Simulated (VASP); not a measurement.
# Be3Cl (P-6m2) in VASP: single point with PBE

Aim: the single point of Be3Cl with PBE.

Program: VASP 6.6.1. These are calculated values, not measurements. Logs are shortened: lines on timing, memory, paths and dates and some standing lists are left out, and cuts for length are marked.

### 1 The cell of the first run

Symmetry: P-6m2, No. 187, hexagonal system. Conventional cell: a = 4.161 Å, b = 4.161 Å, c = 4.106 Å, α = 90.00°, β = 90.00°, γ = 120.00°. Within 3.2 Å of Be (site symmetry -6m2) lie 3 Cl at 2.40 Å and 6 Be at 2.62 Å. Within 2.7 Å of Be (site symmetry 3m) lie 5 Be at 2.02 to 2.62 Å and 3 Cl at 2.62 Å. Cl (site symmetry -6m2) has 9 Be at 2.40 to 2.62 Å within 3.2 Å.

The cell was generated, and may not be a known phase.

### 2 Single point, PBE

The input, INCAR:

```
SYSTEM = Be3Cl
ALGO = Normal
EDIFF = 1E-6
ENCUT = 600
GGA = PE
GGA_COMPAT = .False.
ISIF = 2
ISMEAR = 0
LASPH = .True.
LCHARG = .True.
LELF = .True.
LREAL = .False.
LVHAR = .True.
LWAVE = .False.
NBANDS = 14
NELM = 120
PREC = Accurate
SIGMA = 0.2
```

The input, KPOINTS:

```
k-points
0
Gamma
  7 7 4
  0 0 0
```

The input, POSCAR:

```
Be3Cl
1.0
    4.1607366757      0.0000000000      0.0000000000
   -2.0803683379      3.6033036596      0.0000000000
    0.0000000000      0.0000000000      4.1059459290
Be Cl
3 1
Direct
    0.0000000000      0.0000000000      0.5000000000
    0.3333333333      0.6666666667      0.7534483086
    0.3333333333      0.6666666667      0.2465516914
    0.6666666667      0.3333333333      0.5000000000
```

Potentials or basis: VASP PAW PBE potentials, release 64 (Be, Cl).

Started as:

```bash
$ cat potpaw_PBE.64/Be/POTCAR potpaw_PBE.64/Cl/POTCAR > POTCAR
$ mpirun -np 1 vasp_std > vasp.out
```

OUTCAR:

```text
SYSTEM = Be3Cl
   EDIFF = 1E-6
   ENCUT = 600
   GGA = PE
   ISIF = 2
   ISMEAR = 0
   LASPH = .True.
   LREAL = .False.
   NELM = 120
   PREC = Accurate

 ion  position               nearest neighbor table
   1  0.000  0.000  0.500-   4 2.40   4 2.40   4 2.40
   2  0.333  0.667  0.753-   3 2.02   3 2.08
   3  0.333  0.667  0.247-   2 2.02   2 2.08
   4  0.667  0.333  0.500-   1 2.40   1 2.40   1 2.40

  LATTYP: Found a hexagonal cell.
 ALAT       =     4.1607366757
 C/A-ratio  =     0.9868314794

  Lattice vectors:

 A1 = (   4.1607366757,   0.0000000000,   0.0000000000)
 A2 = (  -2.0803683379,   3.6033036596,   0.0000000000)
 A3 = (   0.0000000000,   0.0000000000,   4.1059459290)

Analysis of symmetry for initial positions (statically):
=====================================================================
 Subroutine PRICEL returns:
 Original cell was already a primitive cell.

 Routine SETGRP: Setting up the symmetry group for a
 hexagonal supercell.

 Subroutine GETGRP returns: Found 12 space group operations
 (whereof 12 operations were pure point group operations)
 out of a pool of 24 trial point group operations.

The static configuration has the point symmetry D_3h.

Analysis of symmetry for dynamics (positions and initial velocities):
=====================================================================
 Subroutine PRICEL returns:
 Original cell was already a primitive cell.

 Routine SETGRP: Setting up the symmetry group for a
 hexagonal supercell.

 Subroutine GETGRP returns: Found 12 space group operations
 (whereof 12 operations were pure point group operations)
 out of a pool of 24 trial point group operations.

The dynamic configuration has the point symmetry D_3h.

 Subroutine INISYM returns: Found 12 space group operations
 (whereof 12 operations are pure point group operations),
 and found     1 'primitive' translations

----------------------------------------------------------------------------------------

                                     Primitive cell

  volume of cell :      61.5580

  direct lattice vectors                    reciprocal lattice vectors
     4.160736676  0.000000000  0.000000000     0.240342054  0.138761550  0.000000000
    -2.080368338  3.603303660  0.000000000     0.000000000  0.277523099  0.000000000
     0.000000000  0.000000000  4.105945929     0.000000000  0.000000000  0.243549237

  length of vectors
     4.160736676  4.160736676  4.105945929     0.277523099  0.277523099  0.243549237

  position of ions in fractional coordinates (direct lattice)
     0.000000000  0.000000000  0.500000000
     0.333333333  0.666666667  0.753448309
     0.333333333  0.666666667  0.246551691
     0.666666667  0.333333333  0.500000000

  ion indices of the primitive-cell ions
   primitive index   ion index
                 1           1
                 2           2
                 3           3
                 4           4

----------------------------------------------------------------------------------------

 KPOINTS: k-points

Automatic generation of k-mesh.
 Grid dimensions read from file:
 generate k-points for:    7    7    4

 Generating k-lattice:

  Cartesian coordinates                     Fractional coordinates (reciprocal lattice)
     0.034334579  0.019823079  0.000000000     0.142857143  0.000000000  0.000000000
     0.000000000  0.039646157  0.000000000     0.000000000  0.142857143  0.000000000
     0.000000000  0.000000000  0.060887309     0.000000000  0.000000000  0.250000000

  Length of vectors
     0.039646157  0.039646157  0.060887309

  Shift w.r.t. Gamma in fractional coordinates (k-lattice)
     0.000000000  0.000000000  0.000000000

 Subroutine IBZKPT returns following result:
 ===========================================

 Found     24 irreducible k-points:

 Following reciprocal coordinates:
            Coordinates               Weight
  0.000000  0.000000  0.000000      1.000000
  0.142857  0.000000  0.000000      6.000000
  0.285714 -0.000000  0.000000      6.000000
  0.428571 -0.000000  0.000000      6.000000
  0.142857  0.142857  0.000000      6.000000
  0.285714  0.142857  0.000000     12.000000
[... 16 lines left out ...]
  0.428571  0.142857  0.500000      6.000000
  0.285714  0.285714  0.500000      6.000000
   k-points           NKPTS =     24   k-points in BZ     NKDIM =     24   number of bands    NBANDS=     14
   number of dos      NEDOS =    301   number of ions     NIONS =      4
   total plane-waves  NPLWV =  46656
   dimension x,y,z NGX =    36 NGY =   36 NGZ =   36
   dimension x,y,z NGXF=    72 NGYF=   72 NGZF=   72
   ions per type =               3   1
   NGX,Y,Z   is equivalent  to a cutoff of  14.38, 14.38, 14.58 a.u.
   NGXF,Y,Z  is equivalent  to a cutoff of  28.77, 28.77, 29.15 a.u.
 SYSTEM =  Be3Cl
   PREC   = accura    normal or accurate (medium, high low for compatibility)
   ISTART =      0    job   : 0-new  1-cont  2-samecut
   ICHARG =      2    charge: 1-file 2-atom 10-const
   ISPIN  =      1    spin polarized calculation?
   LNONCOLLINEAR =      F non collinear calculations
   LSORBIT =      F    spin-orbit coupling
   LASPH  =      T    aspherical Exc in radial PAW
   ENCUT  =  600.0 eV  44.10 Ry    6.64 a.u.   8.31  8.31  8.20*2*pi/ulx,y,z
   NELM   =    120;   NELMIN=  2; NELMDL= -5     # of ELM steps
   EDIFF  = 0.1E-05   stopping-criterion for ELM
   LREAL  =      F    real-space projection
   EDIFFG = 0.1E-04   stopping-criterion for IOM
   NSW    =      0    number of steps for IOM
   IBRION =     -1    ionic relax: 0-MD 1-quasi-New 2-CG
   NFREE  =      0    steps in history (QN), initial steepest desc. (CG)
   ISIF   =      2    stress and relaxation
   ISYM   =      2    0-nonsym 1-usesym 2-fastsym
   POTIM  = 0.5000    time-step for ionic-motion
   TEBEG  =    0.0;   TEEND  =   0.0 temperature during run
   PSTRESS=    0.0 pullay stress
   NELECT =      13.0000    total number of electrons
   NUPDOWN=      -1.0000    fix difference up-down
   EMIN   =  10.00;   EMAX   =-10.00  energy-range for DOS
   EFERMI =   0.00;   METHOD = LEGACY
   ISMEAR =     0;   SIGMA  =   0.20  broadening in eV -4-tet -1-fermi 0-gaus
   EFERMI_NEDOS =   21; number of points for ismear=-14 and -15
   IALGO  =     38    algorithm
   IMIX   =      4    mixing-type and parameters
     AMIX     =   0.40;   BMIX     =  1.00
     AMIX_MAG =   1.60;   BMIX_MAG =  1.00
  volume/ion in A,a.u.               =      15.39       103.85
  Fermi-wavevector in a.u.,A,eV,Ry     =   0.974902  1.842299 12.931451  0.950435
  Thomas-Fermi vector in A             =   2.105399
   LORBIT       =      0    0 simple, 1 ext, 2 COOP (PROOUT), +10 PAW based schemes
   GGA     = PE    functional components
   LHFCALC =     F    Hartree Fock is set to
   AEXX    =    0.0000 exact exchange contribution
   IVDW    =     0    specifies the selected vdW correction
   LEPSILON=     F    determine dielectric tensor
   LRPA    =     F    only Hartree local field effects (RPA)
 non-spin polarized calculation
 Gauss-broadening in eV      SIGMA  =   0.20
  energy-cutoff  :      600.00
  volume of cell :       61.56
 maximum number of plane-waves:      2074
 NGX is ok and might be reduce to    36

 number of electron      13.0000001 magnetization

 Free energy of the ion-electron system (eV)
  ---------------------------------------------------
  ext. energy  EPLUGINS =         0.00000000
  ---------------------------------------------------
  free energy    TOTEN  =        -8.69809964 eV

  energy without entropy =       -8.64902990  energy(sigma->0) =       -8.67356477

 E-fermi :   3.7643     XC(G=0):  -8.9505

 val. band max:        3.7536435984   @ k =   0.1429   0.1429   0.5000
 cond. band min:       3.7758603851   @ k =   0.2857   0.2857   0.0000
 fundamental gap:      0.0222167867
 Fermi energy:         3.7642559668

 k-point     1 :       0.0000    0.0000    0.0000
  band No.  band energies     occupation
      1     -14.0849      2.00000
      2      -2.4012      2.00000
      3      -2.4012      2.00000
      4      -1.6572      2.00000
      5      -1.0201      2.00000
      6       2.7164      2.00000
      7       3.1839      1.99996
      8       3.1839      1.99996
      9       6.9298      0.00000
     10       7.2599      0.00000
     11      10.8026      0.00000
     12      10.8026      0.00000
     13      11.3885      0.00000
     14      11.4116      0.00000

 k-point     2 :       0.1429    0.0000    0.0000
  band No.  band energies     occupation
      1     -14.0439      2.00000
      2      -3.2067      2.00000
      3      -2.5741      2.00000
      4      -1.5945      2.00000
      5      -0.2589      2.00000
      6       2.7207      2.00000
      7       3.2440      1.99977
      8       3.6762      1.46666
      9       6.6636      0.00000
     10       7.9706      0.00000
     11      10.1027      0.00000
     12      10.3520      0.00000
     13      10.4122      0.00000
     14      11.1199      0.00000

 k-point     3 :       0.2857   -0.0000    0.0000
  band No.  band energies     occupation
      1     -13.9482      2.00000
      2      -4.2078      2.00000
      3      -2.9045      2.00000
      4      -1.4437      2.00000
      5       0.5272      2.00000
      6       2.6298      2.00000
      7       3.8990      0.34077
      8       4.8833      0.00000
      9       6.0443      0.00000
     10       8.4339      0.00000
     11       9.8132      0.00000
     12       9.8623      0.00000
     13       9.9070      0.00000
     14      10.4975      0.00000

 k-point     4 :       0.4286   -0.0000    0.0000
  band No.  band energies     occupation
      1     -13.8676      2.00000
      2      -4.7905      2.00000
      3      -3.1293      2.00000
      4      -1.3113      2.00000
      5       0.7933      2.00000
      6       2.7621      2.00000
      7       4.6760      0.00000
      8       5.5486      0.00000
      9       6.1338      0.00000
     10       7.7399      0.00000
     11       9.4598      0.00000
     12       9.6711      0.00000
     13       9.7576      0.00000
     14       9.8439      0.00000

 k-point     5 :       0.1429    0.1429    0.0000
  band No.  band energies     occupation
      1     -13.9753      2.00000
      2      -3.9137      2.00000
      3      -2.9394      2.00000
      4      -1.4871      2.00000
      5       0.5190      2.00000
      6       2.8268      2.00000
      7       3.2230      1.99987
      8       4.6753      0.00000
      9       6.2315      0.00000
     10       8.6667      0.00000
     11       9.4406      0.00000
[... 276 lines left out ...]
 k-point    22 :       0.2857    0.1429    0.5000
  band No.  band energies     occupation
      1     -13.8215      2.00000
      2      -4.2548      2.00000
      3      -3.1698      2.00000
      4      -2.3335      2.00000
      5       1.4501      2.00000
      6       2.2133      2.00000
      7       3.8063      0.76646
      8       4.3597      0.00003
      9       6.7155      0.00000
     10       6.8237      0.00000
     11       9.6422      0.00000
     12      10.0477      0.00000
     13      11.2864      0.00000
     14      12.7169      0.00000

 k-point    23 :       0.4286    0.1429    0.5000
  band No.  band energies     occupation
      1     -13.7829      2.00000
      2      -4.4930      2.00000
      3      -3.3218      2.00000
      4      -2.1173      2.00000
      5       1.1936      2.00000
      6       2.2914      2.00000
      7       3.4134      1.98689
      8       5.3157      0.00000
      9       6.7586      0.00000
     10       6.7603      0.00000
     11      10.1908      0.00000
     12      10.4026      0.00000
     13      10.5398      0.00000
     14      12.5042      0.00000

 k-point    24 :       0.2857    0.2857    0.5000
  band No.  band energies     occupation
      1     -13.7735      2.00000
      2      -4.3235      2.00000
      3      -3.7116      2.00000
      4      -2.0753      2.00000
      5       1.4162      2.00000
      6       2.7488      2.00000
      7       3.3939      1.99118
      8       4.5640      0.00000
      9       6.0876      0.00000
     10       7.4329      0.00000
     11      10.3836      0.00000
     12      10.4243      0.00000
     13      11.1805      0.00000
     14      12.0290      0.00000

------------------------ aborting loop because EDIFF is reached ----------------------------------------

  FORCE on cell =-STRESS in cart. coord.  units (eV):
  Direction    XX          YY          ZZ          XY          YZ          ZX
  --------------------------------------------------------------------------------------
  -------------------------------------------------------------------------------------
  Total        0.3430459      0.3430459     -0.0117544     -0.0000000     -0.0000000      0.0000000
  in kB        8.9285003      8.9285003     -0.3059345     -0.0000000     -0.0000000      0.0000000
  external PRESSURE =       5.8503554 kB  Pullay stress =       0.0000000 kB

 VOLUME and BASIS-vectors are now :
 -----------------------------------------------------------------------------
  energy-cutoff  :      600.00
  volume of cell :       61.56
      direct lattice vectors                 reciprocal lattice vectors
     4.160736676  0.000000000  0.000000000     0.240342054  0.138761550  0.000000000
    -2.080368338  3.603303660  0.000000000     0.000000000  0.277523099  0.000000000
     0.000000000  0.000000000  4.105945929     0.000000000  0.000000000  0.243549237

 POSITION                                       TOTAL-FORCE (eV/Angst)
 -----------------------------------------------------------------------------------
      0.00000      0.00000      2.05297        -0.000000     -0.000000      0.000000
     -0.00000      2.40220      3.09362         0.000000     -0.000000      0.025594
     -0.00000      2.40220      1.01233         0.000000      0.000000     -0.025594
      2.08037      1.20110      2.05297        -0.000000     -0.000000      0.000000
 -----------------------------------------------------------------------------------
    total drift:                               -0.000000      0.000000      0.000000

  FREE ENERGIE OF THE ION-ELECTRON SYSTEM (eV)
  ---------------------------------------------------
  free  energy   TOTEN  =        -8.6980996391 eV

  energy  without entropy=       -8.6490298973  energy(sigma->0) =       -8.67356477
```

It took 27 s on 1 thread of Intel Xeon (Emerald Rapids), shared host; peak memory 0.19 GiB.

Results:

| Quantity | Value |
| --- | --- |
| Free energy | -8.6981 eV |
| Pressure | 0.6 GPa |
| Largest force | 0.026 eV/Å |
| Band gap on the k mesh | zero (an odd number of electrons rules out a gap without spin polarisation) |

Forces in eV/Å, atoms in the order of the input:
```
Be   0.000  0.000  0.000
Be   0.000  0.000  0.026
Be   0.000  0.000 -0.026
Cl   0.000  0.000  0.000
```

Stress tensor (GPa, compression positive):
```
 0.89  0.00  0.00
 0.00  0.89  0.00
 0.00  0.00 -0.03
```

Caveat: the k points lie up to 0.38 Å⁻¹ apart, too coarse for converged energies and pressures of a metal.

The gap in the log of VASP goes by the Fermi energy; the results here count the filled bands.